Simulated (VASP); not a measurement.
# CoSn2 (I4/mcm) in VASP: further runs, part 2 of 2

VASP 6.6.1. The steps go on from the part before.

## (5) Single point, PBEsol (18.80 Å³/atom)

This run uses another cell than the first one, of 18.80 Å³/atom.

File INCAR:

```
SYSTEM = CoSn2
PREC     = Accurate       ! precision mode
ENCUT    = 520            ! plane-wave cutoff, eV
EDIFF    = 1E-6           ! SCF threshold, eV
ISMEAR   = 0              ! smearing method
SIGMA    = 0.1            ! smearing width, eV
LREAL    = .False.        ! projectors in reciprocal space
LASPH    = .True.         ! aspherical terms in the spheres
NELM     = 100            ! most SCF steps
ALGO     = Fast           ! electronic algorithm
ISIF     = 2              ! what is computed and relaxed
LWAVE    = .False.        ! write WAVECAR
LCHARG   = .False.        ! write CHGCAR
GGA      = PS             ! functional
NBANDS   = 46             ! bands
```

File KPOINTS:

```
regular mesh
0
Gamma
  8 8 8
  0 0 0
```

File POSCAR:

```
CoSn2
1.0
   -3.1989809944      3.1989809944      2.7557916311
    3.1989809944     -3.1989809944      2.7557916311
    3.1989809944      3.1989809944     -2.7557916311
Co Sn
2 4
Direct
    0.2500000000      0.2500000000      0.0000000000
    0.7500000000      0.7500000000      0.0000000000
    0.6671446525      0.1671446525      0.8342893051
    0.1671446525      0.3328553475      0.5000000000
    0.3328553475      0.8328553475      0.1657106949
    0.8328553475      0.6671446525      0.5000000000
```

Potentials or basis: VASP PAW PBE potentials, release 64 (Co, Sn_d).

Started as:

```console
$ cat potpaw_PBE.64/Co/POTCAR potpaw_PBE.64/Sn_d/POTCAR > POTCAR
$ mpirun -np 1 vasp_std > vasp.out
```

OUTCAR:

```text
SYSTEM = CoSn2
   PREC = Accurate
   ENCUT = 520
   EDIFF = 1E-6
   ISMEAR = 0
   LREAL = .False.
   LASPH = .True.
   NELM = 100
   ISIF = 2
   GGA = PS

 ion  position               nearest neighbor table
   1  0.250  0.250  0.000-   3 2.75   5 2.75   4 2.75   6 2.75   4 2.75   6 2.75   5 2.75   3 2.75
                             2 2.76   2 2.76
   2  0.750  0.750  0.000-   3 2.75   5 2.75   4 2.75   6 2.75   6 2.75   4 2.75   3 2.75   5 2.75
                             1 2.76   1 2.76
   3  0.667  0.167  0.834-   1 2.75   2 2.75   1 2.75   2 2.75   5 3.02   5 3.14   5 3.14   4 3.37
                             6 3.37   6 3.37   4 3.37   4 3.49   6 3.49   6 3.49   4 3.49
   4  0.167  0.333  0.500-   2 2.75   1 2.75   1 2.75   2 2.75   6 3.02   6 3.14   6 3.14   5 3.37
                             3 3.37   5 3.37   3 3.37   3 3.49   5 3.49   5 3.49   3 3.49
   5  0.333  0.833  0.166-   1 2.75   2 2.75   1 2.75   2 2.75   3 3.02   3 3.14   3 3.14   6 3.37
                             4 3.37   6 3.37   4 3.37   6 3.49   4 3.49   4 3.49   6 3.49
   6  0.833  0.667  0.500-   1 2.75   2 2.75   2 2.75   1 2.75   4 3.02   4 3.14   4 3.14   5 3.37
                             3 3.37   5 3.37   3 3.37   3 3.49   5 3.49   3 3.49   5 3.49

  LATTYP: Found a body centered tetragonal cell.
 ALAT       =     6.3979619888
 C/A-ratio  =     0.8614592071

  Lattice vectors:

 A1 = (  -3.1989809944,   3.1989809944,   2.7557916311)
 A2 = (   3.1989809944,  -3.1989809944,   2.7557916311)
 A3 = (   3.1989809944,   3.1989809944,  -2.7557916311)

Analysis of symmetry for initial positions (statically):
=====================================================================
 Subroutine PRICEL returns:
 Original cell was already a primitive cell.

 Routine SETGRP: Setting up the symmetry group for a
 body centered tetragonal supercell.

 Subroutine GETGRP returns: Found 16 space group operations
 (whereof  8 operations were pure point group operations)
 out of a pool of 16 trial point group operations.

The static configuration has the point symmetry C_4h.
 The point group associated with its full space group is D_4h.

Analysis of symmetry for dynamics (positions and initial velocities):
=====================================================================
 Subroutine PRICEL returns:
 Original cell was already a primitive cell.

 Routine SETGRP: Setting up the symmetry group for a
 body centered tetragonal supercell.

 Subroutine GETGRP returns: Found 16 space group operations
 (whereof  8 operations were pure point group operations)
 out of a pool of 16 trial point group operations.

The dynamic configuration has the point symmetry C_4h.
 The point group associated with its full space group is D_4h.

 Subroutine INISYM returns: Found 16 space group operations
 (whereof  8 operations are pure point group operations),
 and found     1 'primitive' translations

----------------------------------------------------------------------------------------

                                     Primitive cell

  volume of cell :     112.8053

  direct lattice vectors                    reciprocal lattice vectors
    -3.198980994  3.198980994  2.755791631     0.000000000  0.156299772  0.181436069
     3.198980994 -3.198980994  2.755791631     0.156299772  0.000000000  0.181436069
     3.198980994  3.198980994 -2.755791631     0.156299772  0.156299772  0.000000000

  length of vectors
     5.297296133  5.297296133  5.297296133     0.239475815  0.239475815  0.221041257

[... 36 lines left out ...]
     0.000000000  0.000000000  0.000000000

 Subroutine IBZKPT returns following result:
 ===========================================

 Found     59 irreducible k-points:

 Following reciprocal coordinates:
            Coordinates               Weight
  0.000000  0.000000  0.000000      1.000000
  0.125000 -0.000000  0.000000      8.000000
  0.250000 -0.000000  0.000000      8.000000
  0.375000 -0.000000  0.000000      8.000000
  0.500000 -0.000000  0.000000      4.000000
  0.125000  0.125000  0.000000      8.000000
[... 16 lines left out ...]
  0.250000  0.125000  0.125000     16.000000
  0.375000  0.125000  0.125000      8.000000
 [... further k-points ...]
   k-points           NKPTS =     59   k-points in BZ     NKDIM =     59   number of bands    NBANDS=     46
   number of dos      NEDOS =    301   number of ions     NIONS =      6
   total plane-waves  NPLWV =  64000
   dimension x,y,z NGX =    40 NGY =   40 NGZ =   40
   dimension x,y,z NGXF=    80 NGYF=   80 NGZF=   80
   ions per type =               2   4
   NGX,Y,Z   is equivalent  to a cutoff of  12.55, 12.55, 12.55 a.u.
   NGXF,Y,Z  is equivalent  to a cutoff of  25.11, 25.11, 25.11 a.u.
 SYSTEM =  CoSn2
   PREC   = accura    normal or accurate (medium, high low for compatibility)
   ISTART =      0    job   : 0-new  1-cont  2-samecut
   ICHARG =      2    charge: 1-file 2-atom 10-const
   ISPIN  =      1    spin polarized calculation?
   LNONCOLLINEAR =      F non collinear calculations
   LSORBIT =      F    spin-orbit coupling
   LASPH  =      T    aspherical Exc in radial PAW
   ENCUT  =  520.0 eV  38.22 Ry    6.18 a.u.   9.85  9.85  9.85*2*pi/ulx,y,z
   NELM   =    100;   NELMIN=  2; NELMDL= -5     # of ELM steps
   EDIFF  = 0.1E-05   stopping-criterion for ELM
   LREAL  =      F    real-space projection
[... 7 lines left out ...]
   TEBEG  =    0.0;   TEEND  =   0.0 temperature during run
   PSTRESS=    0.0 pullay stress
   NELECT =      74.0000    total number of electrons
   NUPDOWN=      -1.0000    fix difference up-down
   EMIN   =  10.00;   EMAX   =-10.00  energy-range for DOS
   EFERMI =   0.00;   METHOD = LEGACY
   ISMEAR =     0;   SIGMA  =   0.10  broadening in eV -4-tet -1-fermi 0-gaus
   EFERMI_NEDOS =   21; number of points for ismear=-14 and -15
   IALGO  =     68    algorithm
   IMIX   =      4    mixing-type and parameters
     AMIX     =   0.40;   BMIX     =  1.00
     AMIX_MAG =   1.60;   BMIX_MAG =  1.00
  volume/ion in A,a.u.               =      18.80       126.87
  Fermi-wavevector in a.u.,A,eV,Ry     =   1.422467  2.688073 27.530193  2.023412
  Thomas-Fermi vector in A             =   2.543168
   LORBIT       =      0    0 simple, 1 ext, 2 COOP (PROOUT), +10 PAW based schemes
   GGA     = PS    functional components
   LHFCALC =     F    Hartree Fock is set to
   AEXX    =    0.0000 exact exchange contribution
   IVDW    =     0    specifies the selected vdW correction
   LEPSILON=     F    determine dielectric tensor
   LRPA    =     F    only Hartree local field effects (RPA)
 non-spin polarized calculation
 RMM-DIIS sequential band-by-band and
 Gauss-broadening in eV      SIGMA  =   0.10
  energy-cutoff  :      520.00
  volume of cell :      112.81
 maximum number of plane-waves:      3052
   NGX = 19   NGY = 19   NGZ = 19

 number of electron      74.0000025 magnetization

 Free energy of the ion-electron system (eV)
  ---------------------------------------------------
  ext. energy  EPLUGINS =         0.00000000
  ---------------------------------------------------
  free energy    TOTEN  =       -33.17429815 eV

  energy without entropy =      -33.15639076  energy(sigma->0) =      -33.16534445

 E-fermi :  10.0203     XC(G=0): -11.7976

 val. band max:       10.0171275454   @ k =  -0.2500  -0.2500   0.1250
 cond. band min:      10.0300430850   @ k =   0.2500   0.1250   0.1250
 fundamental gap:      0.0129155396
 Fermi energy:        10.0202846120

 k-point     1 :       0.0000    0.0000    0.0000
  band No.  band energies     occupation
      1     -11.4152      2.00000
      2     -11.3774      2.00000
      3     -11.3679      2.00000
      4     -11.3628      2.00000
      5     -11.3583      2.00000
      6     -11.3583      2.00000
[... 1165 lines left out ...]
     45      14.1106      0.00000
     46      14.1106      0.00000

 [... further k-points ...]
[... 5 lines left out ...]
  --------------------------------------------------------------------------------------
  -------------------------------------------------------------------------------------
  Total       -4.2314804     -4.2314804     -4.2017552      0.0000000     -0.0000000      0.0000000
  in kB      -60.0998273    -60.0998273    -59.6776398      0.0000000     -0.0000000      0.0000000
  external PRESSURE =     -59.9590981 kB  Pullay stress =       0.0000000 kB

 VOLUME and BASIS-vectors are now :
 -----------------------------------------------------------------------------
  energy-cutoff  :      520.00
  volume of cell :      112.81
      direct lattice vectors                 reciprocal lattice vectors
    -3.198980994  3.198980994  2.755791631     0.000000000  0.156299772  0.181436069
     3.198980994 -3.198980994  2.755791631     0.156299772  0.000000000  0.181436069
     3.198980994  3.198980994 -2.755791631     0.156299772  0.156299772  0.000000000

 POSITION                                       TOTAL-FORCE (eV/Angst)
 -----------------------------------------------------------------------------------
      0.00000      0.00000      1.37790         0.000000     -0.000000      0.000000
      0.00000      0.00000      4.13369        -0.000000     -0.000000      0.000000
      1.06939      4.26837     -0.00000         0.003440      0.003440      0.000000
      2.12960      1.06939      0.00000        -0.003440      0.003440      0.000000
      2.12960     -1.06939      2.75579        -0.003440     -0.003440     -0.000000
      1.06939      2.12960      2.75579         0.003440     -0.003440      0.000000
 -----------------------------------------------------------------------------------
    total drift:                                0.000000      0.000000     -0.000000

  FREE ENERGIE OF THE ION-ELECTRON SYSTEM (eV)
  ---------------------------------------------------
  free  energy   TOTEN  =       -33.1742981475 eV

  energy  without entropy=      -33.1563907616  energy(sigma->0) =      -33.16534445
```

It took 3 min on 1 thread of AMD EPYC 9R45 (Zen 5), shared host; peak memory 0.36 GiB.

What came out:

- Free energy: -33.1743 eV
- Pressure: -6.0 GPa
- Largest force: 0.005 eV/Å
- Band gap on the k mesh: zero (bands 37 and 38 overlap by 1.43 eV)

Forces on the atoms (eV/Å):
```
Co   0.000  0.000  0.000
Co   0.000  0.000  0.000
Sn   0.003  0.003  0.000
Sn  -0.003  0.003  0.000
Sn  -0.003 -0.003  0.000
Sn   0.003 -0.003  0.000
```

Levels at points of the mesh, in eV from the Fermi level:
| k point | band 34 | band 35 | band 36 | band 37 | band 38 | band 39 | band 40 | band 41 |
| --- | --- | --- | --- | --- | --- | --- | --- | --- |
| (0.00, 0.00, 0.00) | -1.20 | -1.04 | -1.00 | -0.54 | -0.54 | 0.38 | 0.38 | 0.38 |
| (0.50, 0.00, 0.00) | -0.94 | -0.66 | -0.66 | 0.21 | 0.21 | 1.76 | 1.76 | 3.16 |
| (0.50, 0.50, 0.00) | -1.03 | -0.99 | -0.65 | -0.54 | 0.67 | 0.77 | 1.20 | 2.72 |
| (0.50, 0.50, 0.50) | -0.64 | -0.64 | 0.04 | 0.25 | 1.61 | 2.53 | 2.69 | 2.69 |

Caveat: the cell stands under tension; the PAW data sets were made with another functional, which shifts forces and pressure a little; spin-orbit coupling is left out, which moves the levels of the heavy elements; the run has no spin polarisation. Spin polarisation is off, so any magnetic state and its effect on volume and gap are missing.

## (6) Summary

```csv
cell,further INCAR settings,gap on the mesh (eV),pressure (GPa)
"a = 5.091 Å, angles 105.6, 105.6, 117.5°, 6 atoms, atomic positions A",ALGO = Fast; EDIFF = 1e-06; NBANDS = 46,none,8.6
"a = 5.144 Å, angles 105.6, 105.6, 117.5°, 6 atoms, atomic positions B",ALGO = Fast; EDIFF = 1e-06; NBANDS = 46,none,3.9
"a = 5.247 Å, angles 105.7, 105.7, 117.4°, 6 atoms, atomic positions C",ALGO = Fast; EDIFF = 1e-07; NBANDS = 46,none,-3.3
"a = 5.297 Å, angles 105.7, 105.7, 117.3°, 6 atoms, atomic positions D",ALGO = Fast; EDIFF = 1e-06; NBANDS = 46,none,-6.0
```

Alike in all rows: task single point; level PBEsol; potentials or basis VASP PAW PBE potentials, release 64 (Co, Sn_d); no spin polarisation; k mesh 8 × 8 × 8; cutoff (eV) 520; smearing gaussian 0.1 eV.

Caveats: the PAW data sets were made with another functional, which shifts forces and pressure a little; spin-orbit coupling is left out, which moves the levels of the heavy elements; the run has no spin polarisation; the cell stands under pressure (at least some runs); the cell stands under tension (at least some runs).

Total energies depend on the potentials used, so only differences within one code and one set of settings carry meaning.

The gap in the log of VASP goes by the Fermi energy; the results here count the filled bands.